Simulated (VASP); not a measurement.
# C (P6_3/mmc) in VASP: single point with PBEsol

Aim: the single point of C with PBEsol.

Everything below comes from runs of VASP 6.6.1. Logs are shortened: lines on timing, memory, paths and dates and some standing lists are left out, and cuts for length are marked.

## 1. The cell of the first run

It takes space group P6_3/mmc (No. 194, hexagonal). The conventional cell has a = 2.520 Å, b = 2.520 Å, c = 4.180 Å, α = 90.00°, β = 90.00°, γ = 120.00°. Within 2.1 Å of C (site symmetry 3m) lie 4 C at 1.55 to 1.57 Å.

## 2. Single point, PBEsol

Input file INCAR:

```
PREC = Accurate ; ENCUT = 600
EDIFF = 1E-6 ; ISMEAR = 0
SIGMA = 0.01 ; LREAL = False
LASPH = True ; NELM = 120
ALGO = Normal ; ISIF = 2
LWAVE = False ; LCHARG = False
GGA = PS ; NBANDS = 16
GGA_COMPAT = False
```

Input file KPOINTS:

```
regular mesh
0
Gamma
  9 9 6
```

Input file POSCAR:

```
C
1.0
    2.5200000000      0.0000000000      0.0000000000
   -1.2600000000      2.1823840175      0.0000000000
    0.0000000000      0.0000000000      4.1800000000
C
4
Direct
    0.3333333333      0.6666666667     -0.0002943926
    0.6666666667      0.3333333333      0.4997056074
    0.3333333333      0.6666666667      0.3742943926
    0.6666666667      0.3333333333      0.8742943926
```

Potentials or basis: VASP PAW PBE potentials, release 64 (C).

The run is started by

```bash
$ cat potpaw_PBE.64/C/POTCAR > POTCAR
$ mpirun -np 1 vasp_std > vasp.out
```

OUTCAR:

```text
PREC = Accurate
   ENCUT = 600
   EDIFF = 1E-6
   ISMEAR = 0
   LREAL = False
   LASPH = True
   NELM = 120
   ISIF = 2
   GGA = PS

 ion  position               nearest neighbor table
   1  0.333  0.667  1.000-   4 1.55   4 1.55   4 1.55   3 1.57
   2  0.667  0.333  0.500-   3 1.55   3 1.55   3 1.55   4 1.57
   3  0.333  0.667  0.374-   2 1.55   2 1.55   2 1.55   1 1.57
   4  0.667  0.333  0.874-   1 1.55   1 1.55   1 1.55   2 1.57

  LATTYP: Found a hexagonal cell.
 ALAT       =     2.5200000000
 C/A-ratio  =     1.6587301587

  Lattice vectors:

 A1 = (   2.5200000000,   0.0000000000,   0.0000000000)
 A2 = (  -1.2600000000,   2.1823840175,   0.0000000000)
 A3 = (   0.0000000000,   0.0000000000,   4.1800000000)

Analysis of symmetry for initial positions (statically):
=====================================================================
 Subroutine PRICEL returns:
 Original cell was already a primitive cell.

 Routine SETGRP: Setting up the symmetry group for a
 hexagonal supercell.

 Subroutine GETGRP returns: Found 24 space group operations
 (whereof  6 operations were pure point group operations)
 out of a pool of 24 trial point group operations.

The static configuration has the point symmetry C_3v.
 The point group associated with its full space group is D_6h.

Analysis of symmetry for dynamics (positions and initial velocities):
=====================================================================
 Subroutine PRICEL returns:
 Original cell was already a primitive cell.

 Routine SETGRP: Setting up the symmetry group for a
 hexagonal supercell.

 Subroutine GETGRP returns: Found 24 space group operations
 (whereof  6 operations were pure point group operations)
 out of a pool of 24 trial point group operations.

The dynamic configuration has the point symmetry C_3v.
 The point group associated with its full space group is D_6h.

 Subroutine INISYM returns: Found 24 space group operations
 (whereof  6 operations are pure point group operations),
 and found     1 'primitive' translations

----------------------------------------------------------------------------------------

                                     Primitive cell

  volume of cell :      22.9884

  direct lattice vectors                    reciprocal lattice vectors
     2.520000000  0.000000000  0.000000000     0.396825397  0.229107250  0.000000000
    -1.260000000  2.182384017  0.000000000     0.000000000  0.458214499  0.000000000
     0.000000000  0.000000000  4.180000000     0.000000000  0.000000000  0.239234450

  length of vectors
     2.520000000  2.520000000  4.180000000     0.458214499  0.458214499  0.239234450

  position of ions in fractional coordinates (direct lattice)
     0.333333333  0.666666667  0.999705607
     0.666666667  0.333333333  0.499705607
     0.333333333  0.666666667  0.374294393
     0.666666667  0.333333333  0.874294393

  ion indices of the primitive-cell ions
   primitive index   ion index
                 1           1
                 2           2
                 3           3
                 4           4

----------------------------------------------------------------------------------------

 KPOINTS: regular mesh

Automatic generation of k-mesh.
 Grid dimensions read from file:
 generate k-points for:    9    9    6

 Generating k-lattice:

  Cartesian coordinates                     Fractional coordinates (reciprocal lattice)
     0.044091711  0.025456361  0.000000000     0.111111111  0.000000000  0.000000000
     0.000000000  0.050912722  0.000000000     0.000000000  0.111111111  0.000000000
     0.000000000  0.000000000  0.039872408     0.000000000  0.000000000  0.166666667

  Length of vectors
     0.050912722  0.050912722  0.039872408

  Shift w.r.t. Gamma in fractional coordinates (k-lattice)
     0.000000000  0.000000000  0.000000000

 Subroutine IBZKPT returns following result:
 ===========================================

 Found     48 irreducible k-points:

 Following reciprocal coordinates:
            Coordinates               Weight
  0.000000  0.000000  0.000000      1.000000
  0.111111  0.000000  0.000000      6.000000
  0.222222  0.000000  0.000000      6.000000
  0.333333  0.000000  0.000000      6.000000
  0.444444  0.000000  0.000000      6.000000
  0.111111  0.111111  0.000000      6.000000
[... 16 lines left out ...]
  0.333333  0.222222  0.166667     24.000000
  0.333333  0.333333  0.166667      4.000000
 [... further k-points ...]
   k-points           NKPTS =     48   k-points in BZ     NKDIM =     48   number of bands    NBANDS=     16
   number of dos      NEDOS =    301   number of ions     NIONS =      4
   total plane-waves  NPLWV =  14400
   dimension x,y,z NGX =    20 NGY =   20 NGZ =   36
   dimension x,y,z NGXF=    40 NGYF=   40 NGZF=   72
   ions per type =               4
   NGX,Y,Z   is equivalent  to a cutoff of  13.19, 13.19, 14.32 a.u.
   NGXF,Y,Z  is equivalent  to a cutoff of  26.39, 26.39, 28.64 a.u.
 SYSTEM =  unknown system
   PREC   = accura    normal or accurate (medium, high low for compatibility)
   ISTART =      0    job   : 0-new  1-cont  2-samecut
   ICHARG =      2    charge: 1-file 2-atom 10-const
   ISPIN  =      1    spin polarized calculation?
   LNONCOLLINEAR =      F non collinear calculations
   LSORBIT =      F    spin-orbit coupling
   LASPH  =      T    aspherical Exc in radial PAW
   ENCUT  =  600.0 eV  44.10 Ry    6.64 a.u.   5.03  5.03  8.35*2*pi/ulx,y,z
   NELM   =    120;   NELMIN=  2; NELMDL= -5     # of ELM steps
   EDIFF  = 0.1E-05   stopping-criterion for ELM
   LREAL  =      F    real-space projection
[... 7 lines left out ...]
   TEBEG  =    0.0;   TEEND  =   0.0 temperature during run
   PSTRESS=    0.0 pullay stress
   NELECT =      16.0000    total number of electrons
   NUPDOWN=      -1.0000    fix difference up-down
   EMIN   =  10.00;   EMAX   =-10.00  energy-range for DOS
   EFERMI =   0.00;   METHOD = LEGACY
   ISMEAR =     0;   SIGMA  =   0.01  broadening in eV -4-tet -1-fermi 0-gaus
   EFERMI_NEDOS =   21; number of points for ismear=-14 and -15
   IALGO  =     38    algorithm
   IMIX   =      4    mixing-type and parameters
     AMIX     =   0.40;   BMIX     =  1.00
     AMIX_MAG =   1.60;   BMIX_MAG =  1.00
  volume/ion in A,a.u.               =       5.75        38.78
  Fermi-wavevector in a.u.,A,eV,Ry     =   1.450815  2.741644 28.638432  2.104865
  Thomas-Fermi vector in A             =   2.568384
   LORBIT       =      0    0 simple, 1 ext, 2 COOP (PROOUT), +10 PAW based schemes
   GGA     = PS    functional components
   LHFCALC =     F    Hartree Fock is set to
   AEXX    =    0.0000 exact exchange contribution
   IVDW    =     0    specifies the selected vdW correction
   LEPSILON=     F    determine dielectric tensor
   LRPA    =     F    only Hartree local field effects (RPA)
 non-spin polarized calculation
 Gauss-broadening in eV      SIGMA  =   0.01
  energy-cutoff  :      600.00
  volume of cell :       22.99
 maximum number of plane-waves:       780
 NGX is ok and might be reduce to    20

 number of electron      16.0000002 magnetization

 Free energy of the ion-electron system (eV)
  ---------------------------------------------------
  ext. energy  EPLUGINS =         0.00000000
  ---------------------------------------------------
  free energy    TOTEN  =       -38.40082590 eV

  energy without entropy =      -38.40082590  energy(sigma->0) =      -38.40082590

 E-fermi :   9.8506     XC(G=0): -13.3612

 val. band max:        9.8055907242   @ k =   0.0000   0.0000   0.0000
 cond. band min:      12.9409783411   @ k =   0.3333   0.3333   0.0000
 fundamental gap:      3.1353876169
 Fermi energy:         9.8506199937

 k-point     1 :       0.0000    0.0000    0.0000
  band No.  band energies     occupation
      1     -11.8484      2.00000
      2      -6.2467      2.00000
      3      -3.8299      2.00000
      4       6.7117      2.00000
      5       6.7117      2.00000
      6       9.3330      2.00000
[... 8 lines left out ...]
     15      23.6190      0.00000
     16      27.2026      0.00000

 k-point     2 :       0.1111    0.0000    0.0000
  band No.  band energies     occupation
      1     -11.5444      2.00000
      2      -5.9729      2.00000
      3      -3.5472      2.00000
      4       5.2708      2.00000
      5       6.1203      2.00000
      6       8.5907      2.00000
[... 8 lines left out ...]
     15      23.9882      0.00000
     16      26.0572      0.00000

 k-point     3 :       0.2222    0.0000    0.0000
  band No.  band energies     occupation
      1     -10.6391      2.00000
      2      -5.1569      2.00000
      3      -2.7425      2.00000
      4       2.2899      2.00000
      5       4.9683      2.00000
      6       6.0281      2.00000
[... 8 lines left out ...]
     15      24.0679      0.00000
     16      24.9925      0.00000

 k-point     4 :       0.3333    0.0000    0.0000
  band No.  band energies     occupation
      1      -9.1606      2.00000
      2      -3.8190      2.00000
      3      -1.9730      2.00000
      4      -0.4190      2.00000
      5       3.1992      2.00000
      6       3.9745      2.00000
[... 8 lines left out ...]
     15      24.5243      0.00000
     16      25.8007      0.00000
[... 324 lines left out ...]
 k-point    22 :       0.2222    0.2222    0.1667
  band No.  band energies     occupation
      1      -8.1131      2.00000
      2      -4.0782      2.00000
      3      -1.4004      2.00000
      4       1.0917      2.00000
      5       1.2482      2.00000
      6       2.3741      2.00000
[... 8 lines left out ...]
     15      23.2525      0.00000
     16      25.9055      0.00000

 k-point    23 :       0.3333    0.2222    0.1667
  band No.  band energies     occupation
      1      -6.2523      2.00000
      2      -3.5891      2.00000
      3      -2.1635      2.00000
      4       0.0612      2.00000
      5       0.4122      2.00000
      6       2.3353      2.00000
[... 8 lines left out ...]
     15      24.7342      0.00000
     16      26.0133      0.00000

 k-point    24 :       0.3333    0.3333    0.1667
  band No.  band energies     occupation
      1      -4.6003      2.00000
      2      -4.6003      2.00000
      3      -1.1015      2.00000
      4      -0.6506      2.00000
      5      -0.6506      2.00000
      6       2.3928      2.00000
[... 8 lines left out ...]
     15      25.0461      0.00000
     16      25.0461      0.00000

 [... further k-points ...]

------------------------ aborting loop because EDIFF is reached ----------------------------------------

  FORCE on cell =-STRESS in cart. coord.  units (eV):
  Direction    XX          YY          ZZ          XY          YZ          ZX
  --------------------------------------------------------------------------------------
  -------------------------------------------------------------------------------------
  Total       -1.4948658     -1.4948658     -0.8472110      0.0000000     -0.0000000      0.0000000
  in kB     -104.1849005   -104.1849005    -59.0464992      0.0000000     -0.0000000      0.0000000
  external PRESSURE =     -89.1387667 kB  Pullay stress =       0.0000000 kB

 VOLUME and BASIS-vectors are now :
 -----------------------------------------------------------------------------
  energy-cutoff  :      600.00
  volume of cell :       22.99
      direct lattice vectors                 reciprocal lattice vectors
     2.520000000  0.000000000  0.000000000     0.396825397  0.229107250  0.000000000
    -1.260000000  2.182384017  0.000000000     0.000000000  0.458214499  0.000000000
     0.000000000  0.000000000  4.180000000     0.000000000  0.000000000  0.239234450

 POSITION                                       TOTAL-FORCE (eV/Angst)
 -----------------------------------------------------------------------------------
     -0.00000      1.45492      4.17877        -0.000000     -0.000000      0.003297
      1.26000      0.72746      2.08877         0.000000      0.000000      0.003297
     -0.00000      1.45492      1.56455        -0.000000     -0.000000     -0.003297
      1.26000      0.72746      3.65455         0.000000      0.000000     -0.003297
 -----------------------------------------------------------------------------------
    total drift:                               -0.000000      0.000000     -0.000007

  FREE ENERGIE OF THE ION-ELECTRON SYSTEM (eV)
  ---------------------------------------------------
  free  energy   TOTEN  =       -38.4008258995 eV

  energy  without entropy=      -38.4008258995  energy(sigma->0) =      -38.40082590
```

Wall time 31 s (1 thread of Intel Xeon 8481C, shared host); peak memory 0.14 GiB.

What came out:

```yaml
Free_energy: -38.4008 eV
Pressure: -8.9 GPa
Largest_force: 0.003 eV/Å
Band_gap_on_the_k_mesh: 3.14 eV (least direct gap 4.85 eV)
```

Forces in eV/Å, atoms in the order of the input:
```
C    0.000  0.000  0.003
C    0.000  0.000  0.003
C    0.000  0.000 -0.003
C    0.000  0.000 -0.003
```

Stress tensor (GPa, compression positive):
```
-10.42   0.00   0.00
  0.00 -10.42   0.00
  0.00   0.00  -5.90
```

Caveat: the cell stands under tension; the PAW data sets were made with another functional, which shifts forces and pressure a little. A k mesh can miss the band edges.
